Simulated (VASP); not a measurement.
**Ni: single point with BLYP**

Crystal: Ni.

```
Ni
1.0
    -3.00444    3.00502    1.23927
     3.00502   -3.00444    1.23927
     1.55371    1.55371   -1.23820
Ni
2
Direct
  0.00003 0.99997 0.00000
  0.74997 0.25003 0.50000
```

```json
{"Program": "VASP 6.6.1", "Task": "single point", "Functional": "BLYP", "Potentials or basis": "VASP PAW PBE potentials, release 64 (Ni)", "Cutoff": "520 eV", "k mesh": "24 × 24 × 23", "Occupations": "fermi-dirac, width 0.1 eV", "Spin": "no spin polarisation", "Dipole correction": "no", "Further INCAR settings": "ALGO = Normal; EDIFF = 1e-06; NBANDS = 17"}
```

The pressure is 0.2 GPa. The band gap on the k mesh is zero (bands 10 and 11 overlap by 0.71 eV).

Stress tensor (GPa, compression positive):
```
 0.17  0.08 -0.03
 0.08  0.17 -0.03
-0.03 -0.03  0.28
```

Levels at points of the mesh, in eV from the Fermi level:
```csv
k point,band 6,band 7,band 8,band 9,band 10,band 11,band 12,band 13,band 14,band 15
"(0.00, 0.00, 0.00)",-1.46,-1.38,-1.20,-0.54,-0.51,-0.12,-0.04,5.18,22.10,23.94
"(0.50, 0.00, 0.00)",-1.09,-0.77,-0.35,0.03,0.12,1.48,4.03,5.46,9.37,13.34
"(0.50, 0.50, 0.00)",-1.68,-1.24,-1.24,-1.03,-1.02,-0.11,-0.11,13.25,13.26,22.99
```

Run time: 58 min on 1 thread of Oxide Virtual Turin-like Processor, with other jobs on the host, peak memory 1.1 GiB.

Caveat: the PAW data sets were made with another functional, which shifts forces and pressure a little; the run has no spin polarisation. Spin polarisation is off, so any magnetic state and its effect on volume and gap are missing.
